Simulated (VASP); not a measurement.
A run of VASP 6.6.1:

INCAR

```
SYSTEM = SnC30
ALGO = Normal ; EDIFF = 1E-6
ENCUT = 520 ; GGA = PE
GGA_COMPAT = .FALSE. ; ISIF = 2
ISMEAR = -1 ; LASPH = .TRUE.
LCHARG = .FALSE. ; LREAL = Auto
LWAVE = .FALSE. ; NBANDS = 88
NELECT = 132.0 ; NELM = 120
PREC = Accurate ; SIGMA = 0.01
```

KPOINTS

```
k-points
0
G
  1 1 1
  0 0 0
```

File POSCAR:

```
SnC30
1.0
   -3.5716218665      3.5716218665      3.5716218665
    3.5716218665     -3.5716218665      3.5716218665
    3.5716218665      3.5716218665     -3.5716218665
C Sn
30 1
Direct
    0.0025410257      0.0047941977      0.0027058613
    0.0025406676      0.2542204963      0.7532833092
    0.0018282587      0.5029828280      0.5040933345
    0.0018316119      0.7556137213      0.2514589057
    0.2560288189      0.0063515670      0.7548304885
    0.2512805180      0.2535147021      0.5040786696
    0.2512800206      0.7555972456      0.0019869213
    0.5028840600      0.0339477839      0.5030456337
    0.5039182926      0.2535164766      0.2514642087
    0.5039287430      0.5029606173      0.0019944781
    0.5028827009      0.7545703272      0.7824414056
    0.7546719039      0.0063706736      0.2561903836
    0.7531142165      0.2542188992      0.0027060350
    0.7546651489      0.5077119675      0.7548338861
    0.7822733783      0.7545772169      0.5030507800
    0.0023608143      0.0046211359      0.7531083459
    0.0008137110      0.2525034768      0.4996322954
   -0.0267579918      0.5043010945      0.2527792718
    0.0008132241      0.7511336667      0.0009867912
    0.2515837115      0.0053595474      0.5043658548
    0.2525950500      0.2248893965      0.2527562806
    0.2526002602      0.5042681934     -0.0266072504
    0.2515655002      0.7558818374      0.7538332329
    0.5041997408      0.0053470302      0.2517446854
    0.4994684116      0.2525023772      0.0009890404
    0.5041873048      0.5032519730      0.7538337445
    0.7529459943      0.0046328577      0.0025444765
    0.7529327492      0.2540425656      0.7531058413
    0.7536690857      0.5032613719      0.5043716676
    0.7536677077      0.7558945712      0.2517393046
    0.3777568634      0.6294281566      0.3779176176
```

Potentials or basis: VASP PAW PBE potentials, release 64 (C, Sn_d).

Command:

```bash
$ cat potpaw_PBE.64/C/POTCAR potpaw_PBE.64/Sn_d/POTCAR > POTCAR
$ mpirun -np 1 vasp_gam > vasp.out
```

Hardware: 1 thread of Intel Xeon 8481C (shared host).

Problem. How long does it take, and how much memory?

Solution. It took 50 s on 1 thread of Intel Xeon 8481C (shared host), peak memory 0.3 GiB. Counts: scf iterations 14, k points 1.
